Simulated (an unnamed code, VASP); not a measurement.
Al2Cu in VASP and in the unnamed code

```
Al Cu
1.0
    -2.04475    2.04475    2.89167
     2.04475   -2.04475    2.89167
     2.04475    2.04475   -2.89167
Al Cu
2 1
Direct
  0.75000 0.25000 0.50000
  0.25000 0.75000 0.50000
  0.50000 0.50000 0.00000
```

Alike in both runs: functional PBE; k mesh 16 × 16 × 16; occupations gaussian, width 0.1 eV; no spin polarisation.

The unnamed code relaxed the structure, and its values are those at the end. VASP's run is a single point on that final structure, the one shown.

|  | VASP | unnamed code |
| --- | --- | --- |
| version | VASP 6.6.1 | unnamed code |
| potentials or method | VASP PAW PBE potentials, release 64 (Al, Cu) | scalar-relativistic, plane waves, PAW |
| plane-wave cutoff (eV) | 520 | 420 |
| valence electrons in the cell | 17 | 25 |

```csv
,VASP,unnamed code,unnamed code less VASP
gap on the k mesh at the Fermi level (eV),none,none,-
pressure (GPa),0.1,0.0,-0.05
```

A gap of «none» marks a metal or a gap that the smearing closes. VASP's potentials hold 17 valence electrons a cell and the unnamed code's 25, so a difference there can come from the potentials and not from the codes.

Time and hardware:

|  | VASP | unnamed code |
| --- | --- | --- |
| wall time | not given | 49 s |
| run on | 1 core | 1 thread |
| processor | Intel Xeon 6975P-C (Granite Rapids) | Intel Xeon 6975P-C (Granite Rapids) |
| launch command | `mpirun -np 1 vasp_std > vasp.out` | `dft run input.yaml --threads 1 --pin off --max-ram 2560MiB --backend cpu --events-out ev --progress --plain --runs-dir out` |

Each time is that of a single run on a host shared with other jobs, which can slow it. The unnamed code's time covers its whole relaxation, of 6 steps. The unnamed code was a development build.
